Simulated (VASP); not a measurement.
# AlN in VASP: notebook

The runs below take AlN through single point, with LDA.

Everything below comes from runs of VASP 6.6.1. Logs are shortened: lines on timing, memory, paths and dates and some standing lists are left out, and cuts for length are marked.

### 1 The cell of the first run

The cell holds a slab with vacuum, 2 atoms: a = 3.096 Å, b = 3.096 Å, c = 28.000 Å, α = 90.00°, β = 90.00°, γ = 120.00°.

### 2 Single point, LDA

INCAR reads:

```
SYSTEM = AlN
PREC = Accurate ; ENCUT = 520
EDIFF = 1E-6 ; ISMEAR = 0
SIGMA = 0.02 ; LREAL = .False.
LASPH = .True. ; NELM = 120
ALGO = Normal ; ISIF = 2
LWAVE = .False. ; LCHARG = .True.
LDIPOL = .True. ; IDIPOL = 3
DIPOL = 0.5 0.5 0.500 ; LELF = .True.
LVHAR = .True. ; LVACPOTAV = .True.
NBANDS = 11 ; GGA_COMPAT = .False.
NELMDL = -8
```

KPOINTS reads:

```
Automatic mesh
0
Gamma
  9 9 1
  0 0 0
```

POSCAR reads:

```
AlN
1.0
    3.0960000000      0.0000000000      0.0000000000
   -1.5480000000      2.6812146501      0.0000000000
    0.0000000000      0.0000000000     28.0000000000
Al N
1 1
Direct
    0.3333333333      0.6666666667      0.5076607143
    0.6666666667      0.3333333333      0.4923392857
```

Potentials or basis: VASP PAW LDA potentials, release 64 (Al, N).

Run with:

```bash
$ cat potpaw_LDA.64/Al/POTCAR potpaw_LDA.64/N/POTCAR > POTCAR
$ mpirun -np 1 vasp_std > vasp.out
```

OUTCAR:

```text
SYSTEM = AlN
   PREC = Accurate
   ENCUT = 520
   EDIFF = 1E-6
   ISMEAR = 0
   LREAL = .False.
   LASPH = .True.
   NELM = 120
   ISIF = 2
   NELMDL = -8

 ion  position               nearest neighbor table
   1  0.333  0.667  0.508-   2 1.84   2 1.84   2 1.84
   2  0.667  0.333  0.492-   1 1.84   1 1.84   1 1.84

  LATTYP: Found a hexagonal cell.
 ALAT       =     3.0960000000
 C/A-ratio  =     9.0439276486

  Lattice vectors:

 A1 = (   3.0960000000,   0.0000000000,   0.0000000000)
 A2 = (  -1.5480000000,   2.6812146501,   0.0000000000)
 A3 = (   0.0000000000,   0.0000000000,  28.0000000000)

Analysis of symmetry for initial positions (statically):
=====================================================================
 Subroutine PRICEL returns:
 Original cell was already a primitive cell.

 Routine SETGRP: Setting up the symmetry group for a
 hexagonal supercell.

 Subroutine GETGRP returns: Found  6 space group operations
 (whereof  6 operations were pure point group operations)
 out of a pool of 24 trial point group operations.

The static configuration has the point symmetry C_3v.

Analysis of symmetry for dynamics (positions and initial velocities):
=====================================================================
 Subroutine PRICEL returns:
 Original cell was already a primitive cell.

 Routine SETGRP: Setting up the symmetry group for a
 hexagonal supercell.

 Subroutine GETGRP returns: Found  6 space group operations
 (whereof  6 operations were pure point group operations)
 out of a pool of 24 trial point group operations.

The dynamic configuration has the point symmetry C_3v.

 Subroutine INISYM returns: Found  6 space group operations
 (whereof  6 operations are pure point group operations),
 and found     1 'primitive' translations

----------------------------------------------------------------------------------------

                                     Primitive cell

  volume of cell :     232.4291

  direct lattice vectors                    reciprocal lattice vectors
     3.096000000  0.000000000  0.000000000     0.322997416  0.186482645  0.000000000
    -1.548000000  2.681214650  0.000000000     0.000000000  0.372965290  0.000000000
     0.000000000  0.000000000 28.000000000     0.000000000  0.000000000  0.035714286

  length of vectors
     3.096000000  3.096000000 28.000000000     0.372965290  0.372965290  0.035714286

  position of ions in fractional coordinates (direct lattice)
     0.333333333  0.666666667  0.507660714
     0.666666667  0.333333333  0.492339286

  ion indices of the primitive-cell ions
   primitive index   ion index
                 1           1
                 2           2

----------------------------------------------------------------------------------------

 KPOINTS: Automatic mesh

Automatic generation of k-mesh.
 Grid dimensions read from file:
 generate k-points for:    9    9    1

 Generating k-lattice:

  Cartesian coordinates                     Fractional coordinates (reciprocal lattice)
     0.035888602  0.020720294  0.000000000     0.111111111  0.000000000  0.000000000
     0.000000000  0.041440588  0.000000000     0.000000000  0.111111111  0.000000000
     0.000000000  0.000000000  0.035714286     0.000000000  0.000000000  1.000000000

  Length of vectors
     0.041440588  0.041440588  0.035714286

  Shift w.r.t. Gamma in fractional coordinates (k-lattice)
     0.000000000  0.000000000  0.000000000

 Subroutine IBZKPT returns following result:
 ===========================================

 Found     12 irreducible k-points:

 Following reciprocal coordinates:
            Coordinates               Weight
  0.000000  0.000000  0.000000      1.000000
  0.111111  0.000000  0.000000      6.000000
  0.222222  0.000000  0.000000      6.000000
  0.333333  0.000000  0.000000      6.000000
  0.444444  0.000000  0.000000      6.000000
  0.111111  0.111111  0.000000      6.000000
  0.222222  0.111111  0.000000     12.000000
  0.333333  0.111111  0.000000     12.000000
  0.444444  0.111111  0.000000      6.000000
  0.222222  0.222222  0.000000      6.000000
  0.333333  0.222222  0.000000     12.000000
  0.333333  0.333333  0.000000      2.000000
   k-points           NKPTS =     12   k-points in BZ     NKDIM =     12   number of bands    NBANDS=     11
   number of dos      NEDOS =    301   number of ions     NIONS =      2
   total plane-waves  NPLWV = 120960
   dimension x,y,z NGX =    24 NGY =   24 NGZ =  210
   dimension x,y,z NGXF=    48 NGYF=   48 NGZF=  420
   ions per type =               1   1
   NGX,Y,Z   is equivalent  to a cutoff of  12.89, 12.89, 12.47 a.u.
   NGXF,Y,Z  is equivalent  to a cutoff of  25.77, 25.77, 24.94 a.u.
 SYSTEM =  AlN
   PREC   = accura    normal or accurate (medium, high low for compatibility)
   ISTART =      0    job   : 0-new  1-cont  2-samecut
   ICHARG =      2    charge: 1-file 2-atom 10-const
   ISPIN  =      1    spin polarized calculation?
   LNONCOLLINEAR =      F non collinear calculations
   LSORBIT =      F    spin-orbit coupling
   LASPH  =      T    aspherical Exc in radial PAW
   ENCUT  =  520.0 eV  38.22 Ry    6.18 a.u.   5.76  5.76 52.06*2*pi/ulx,y,z
   NELM   =    120;   NELMIN=  2; NELMDL= -8     # of ELM steps
   EDIFF  = 0.1E-05   stopping-criterion for ELM
   LREAL  =      F    real-space projection
   EDIFFG = 0.1E-04   stopping-criterion for IOM
   NSW    =      0    number of steps for IOM
   IBRION =     -1    ionic relax: 0-MD 1-quasi-New 2-CG
   NFREE  =      0    steps in history (QN), initial steepest desc. (CG)
   ISIF   =      2    stress and relaxation
   ISYM   =      2    0-nonsym 1-usesym 2-fastsym
   POTIM  = 0.5000    time-step for ionic-motion
   TEBEG  =    0.0;   TEEND  =   0.0 temperature during run
   PSTRESS=    0.0 pullay stress
   NELECT =       8.0000    total number of electrons
   NUPDOWN=      -1.0000    fix difference up-down
   EMIN   =  10.00;   EMAX   =-10.00  energy-range for DOS
   EFERMI =   0.00;   METHOD = LEGACY
   ISMEAR =     0;   SIGMA  =   0.02  broadening in eV -4-tet -1-fermi 0-gaus
   EFERMI_NEDOS =   21; number of points for ismear=-14 and -15
   IALGO  =     38    algorithm
   IMIX   =      4    mixing-type and parameters
     AMIX     =   0.40;   BMIX     =  1.00
     AMIX_MAG =   1.60;   BMIX_MAG =  1.00
  volume/ion in A,a.u.               =     116.21       784.25
  Fermi-wavevector in a.u.,A,eV,Ry     =   0.532527  1.006329  3.858402  0.283585
  Thomas-Fermi vector in A             =   1.556054
   LORBIT       =      0    0 simple, 1 ext, 2 COOP (PROOUT), +10 PAW based schemes
   GGA     = CA    functional components
   LHFCALC =     F    Hartree Fock is set to
   AEXX    =    0.0000 exact exchange contribution
   IVDW    =     0    specifies the selected vdW correction
   LEPSILON=     F    determine dielectric tensor
   LRPA    =     F    only Hartree local field effects (RPA)
 non-spin polarized calculation
 Gauss-broadening in eV      SIGMA  =   0.02
  energy-cutoff  :      520.00
  volume of cell :      232.43
 maximum number of plane-waves:      6288
 NGX is ok and might be reduce to    24
   NGX = 11   NGY = 11   NGZ =105

 number of electron       8.0000000 magnetization

 dipolmoment           0.000000      0.000000     -0.133097 electrons x Angstroem

 Free energy of the ion-electron system (eV)
  ---------------------------------------------------
  ext. energy  EPLUGINS =         0.00000000
  ---------------------------------------------------
  free energy    TOTEN  =       -14.53912591 eV

  energy without entropy =      -14.53912591  energy(sigma->0) =      -14.53912591

 E-fermi :  -4.7493     XC(G=0):  -1.6030

 val. band max:       -4.8418690278   @ k =   0.3333   0.3333   0.0000
 cond. band min:      -2.8869264368   @ k =   0.0000   0.0000   0.0000
 fundamental gap:      1.9549425910
 Fermi energy:        -4.7493396637

 k-point     1 :       0.0000    0.0000    0.0000
  band No.  band energies     occupation
      1     -18.2228      2.00000
      2      -7.4771      2.00000
      3      -5.0764      2.00000
      4      -5.0764      2.00000
      5      -2.8869      0.00000
      6      -0.3919      0.00000
      7       0.0868      0.00000
      8       0.9513      0.00000
      9       1.8820      0.00000
     10       2.4300      0.00000
     11       2.7234      0.00000

 k-point     2 :       0.1111    0.0000    0.0000
  band No.  band energies     occupation
      1     -18.0847      2.00000
      2      -7.3136      2.00000
      3      -5.7392      2.00000
      4      -5.1850      2.00000
      5      -2.5793      0.00000
      6      -0.1147      0.00000
      7       0.3678      0.00000
      8       1.2469      0.00000
      9       2.1343      0.00000
     10       2.6637      0.00000
     11       2.9791      0.00000

 k-point     3 :       0.2222    0.0000    0.0000
  band No.  band energies     occupation
      1     -17.7042      2.00000
      2      -7.3073      2.00000
      3      -6.5768      2.00000
      4      -5.4424      2.00000
      5      -1.9880      0.00000
      6       0.6601      0.00000
      7       1.1494      0.00000
      8       2.0478      0.00000
      9       2.6740      0.00000
     10       3.3077      0.00000
     11       3.6765      0.00000
[... 99 lines left out ...]
 k-point    11 :       0.3333    0.2222    0.0000
  band No.  band energies     occupation
      1     -16.6485      2.00000
      2      -8.8848      2.00000
      3      -7.3030      2.00000
      4      -5.0279      2.00000
      5      -0.5964      0.00000
      6       1.6992      0.00000
      7       3.8223      0.00000
      8       4.6180      0.00000
      9       4.9450      0.00000
     10       5.2427      0.00000
     11       5.8662      0.00000

 k-point    12 :       0.3333    0.3333    0.0000
  band No.  band energies     occupation
      1     -16.5409      2.00000
      2      -8.4030      2.00000
      3      -8.2007      2.00000
      4      -4.8419      2.00000
      5      -0.2522      0.00000
      6       1.4331      0.00000
      7       3.9480      0.00000
      8       5.1273      0.00000
      9       6.1486      0.00000
     10       6.3674      0.00000
     11       6.5029      0.00000

------------------------ aborting loop because EDIFF is reached ----------------------------------------

  FORCE on cell =-STRESS in cart. coord.  units (eV):
  Direction    XX          YY          ZZ          XY          YZ          ZX
  --------------------------------------------------------------------------------------
  -------------------------------------------------------------------------------------
  Total       -0.9822217     -0.9822217     -1.1682217     -0.0000000     -0.0000000      0.0000000
  in kB       -6.7706370     -6.7706370     -8.0527695     -0.0000000     -0.0000000      0.0000000
  external PRESSURE =      -7.1980145 kB  Pullay stress =       0.0000000 kB

 VOLUME and BASIS-vectors are now :
 -----------------------------------------------------------------------------
  energy-cutoff  :      520.00
  volume of cell :      232.43
      direct lattice vectors                 reciprocal lattice vectors
     3.096000000  0.000000000  0.000000000     0.322997416  0.186482645  0.000000000
    -1.548000000  2.681214650  0.000000000     0.000000000  0.372965290  0.000000000
     0.000000000  0.000000000 28.000000000     0.000000000  0.000000000  0.035714286

 POSITION                                       TOTAL-FORCE (eV/Angst)
 -----------------------------------------------------------------------------------
     -0.00000      1.78748     14.21450        -0.000000      0.000000     -2.708814
      1.54800      0.89374     13.78550         0.000000     -0.000000      2.708814
 -----------------------------------------------------------------------------------
    total drift:                               -0.000000     -0.000000      0.000025

  FREE ENERGIE OF THE ION-ELECTRON SYSTEM (eV)
  ---------------------------------------------------
  free  energy   TOTEN  =       -14.5391259131 eV

  energy  without entropy=      -14.5391259131  energy(sigma->0) =      -14.53912591

 vacuum level on the upper side and lower side of the slab        -0.395         2.507
```

It took 34 s on 1 thread of Intel Xeon 8481C, shared host; peak memory 0.26 GiB.

What came out:

```
Free energy            : -14.5391 eV
Largest force          : 2.709 eV/Å
Band gap on the k mesh : 1.96 eV (least direct gap 2.19 eV)
```

Forces on the atoms (eV/Å):
```
Al   0.000  0.000 -2.709
N    0.000  0.000  2.709
```

### 3 Single point, LDA

This run uses another cell than the first one.

INCAR reads:

```
SYSTEM = AlN
  PREC = Accurate
  ENCUT = 520
  EDIFF = 1E-6
  ISMEAR = 0
  SIGMA = 0.02
  LREAL = .FALSE.
  LASPH = .TRUE.
  NELM = 120
  ALGO = Normal
  ISIF = 2
  LWAVE = .FALSE.
  LCHARG = .FALSE.
  LDIPOL = .TRUE.
  IDIPOL = 3
  DIPOL = 0.5 0.5 0.500
  GGA = CA
  NBANDS = 11
  GGA_COMPAT = .FALSE.
  NELMDL = -8
```

KPOINTS reads:

```
Automatic mesh
0
G
  9 9 1
  0 0 0
```

POSCAR reads:

```
AlN
1.0
    3.2450000000      0.0000000000      0.0000000000
   -1.6225000000      2.8102524353      0.0000000000
    0.0000000000      0.0000000000     28.0000000000
Al N
1 1
Direct
    0.3333333333      0.6666666667      0.5051071429
    0.6666666667      0.3333333333      0.4948928571
```

Potentials or basis: VASP PAW LDA potentials, release 64 (Al, N).

Run with:

```bash
$ cat potpaw_LDA.64/Al/POTCAR potpaw_LDA.64/N/POTCAR > POTCAR
$ mpirun -np 1 vasp_std > vasp.out
```

Wall time 59 s (1 thread of Intel Xeon 8481C, shared host); peak memory 0.27 GiB.

Results (log left out):

- Free energy: -14.6029 eV
- Largest force: 1.944 eV/Å
- Band gap on the k mesh: 2.14 eV (least direct gap 2.79 eV)

Forces on the atoms (eV/Å):
```
Al   0.000  0.000 -1.944
N    0.000  0.000  1.944
```

Levels at points of the mesh, in eV from the valence-band top:
```
           k point  band 1  band 2  band 3  band 4  band 5  band 6  band 7  band 8
(0.00, 0.00, 0.00)  -13.12   -2.21   -0.65   -0.65    2.14    4.65    5.13    5.81
```

### 4 Single point, LDA

INCAR reads:

```
SYSTEM = AlN
PREC = Accurate
ENCUT = 520
EDIFF = 1E-6
ISMEAR = 0
SIGMA = 0.02
LREAL = .False.
LASPH = .True.
NELM = 120
ALGO = Normal
ISIF = 2
LWAVE = .False.
LCHARG = .False.
LDIPOL = .True.
IDIPOL = 3
DIPOL = 0.5 0.5 0.500
NBANDS = 11
GGA_COMPAT = .False.
NELMDL = -8
```

KPOINTS reads:

```
regular mesh
0
Gamma
  9 9 1
  0 0 0
```

POSCAR reads:

```
AlN
1.0
    3.0960000000      0.0000000000      0.0000000000
   -1.5480000000      2.6812146501      0.0000000000
    0.0000000000      0.0000000000     28.0000000000
Al N
1 1
Direct
    0.3333333333      0.6666666667      0.5101964286
    0.6666666667      0.3333333333      0.4898035714
```

Run with:

```bash
$ cat potpaw_LDA.64/Al/POTCAR potpaw_LDA.64/N/POTCAR > POTCAR
$ mpirun -np 1 vasp_std > vasp.out
```

It took 26 s on 1 thread of Intel Xeon 8481C, shared host; peak memory 0.26 GiB.

Results (log left out):

```
Free energy            : -14.0871 eV
Largest force          : 3.668 eV/Å
Band gap on the k mesh : 1.50 eV
```

Forces in eV/Å, atoms in the order of the input:
```
Al   0.000  0.000 -3.668
N    0.000  0.000  3.668
```

Levels at points of the mesh, in eV from the valence-band top:
```csv
k point,band 1,band 2,band 3,band 4,band 5,band 6,band 7,band 8
"(0.00, 0.00, 0.00)",-13.31,-2.95,0.00,0.00,1.50,4.13,4.60,5.55
```

### 5 Overview

| cell | gap on the mesh (eV) | largest force (eV/Å) |
| --- | --- | --- |
| a = 3.096, b = 3.096, c = 28.000 Å, angles 90.0, 90.0, 120.0°, 2 atoms, atomic positions A | 1.96 | 2.71 |
| a = 3.245, b = 3.245, c = 28.000 Å, angles 90.0, 90.0, 120.0°, 2 atoms, atomic positions B | 2.14 | 1.94 |
| a = 3.096, b = 3.096, c = 28.000 Å, angles 90.0, 90.0, 120.0°, 2 atoms, atomic positions C | 1.50 | 3.67 |

Alike in all rows: task single point; level LDA; potentials or basis VASP PAW LDA potentials, release 64 (Al, N); no spin polarisation; k mesh 9 × 9 × 1; cutoff (eV) 520; smearing gaussian 0.02 eV.

Absolute energies hang on the potentials; compare differences alone.
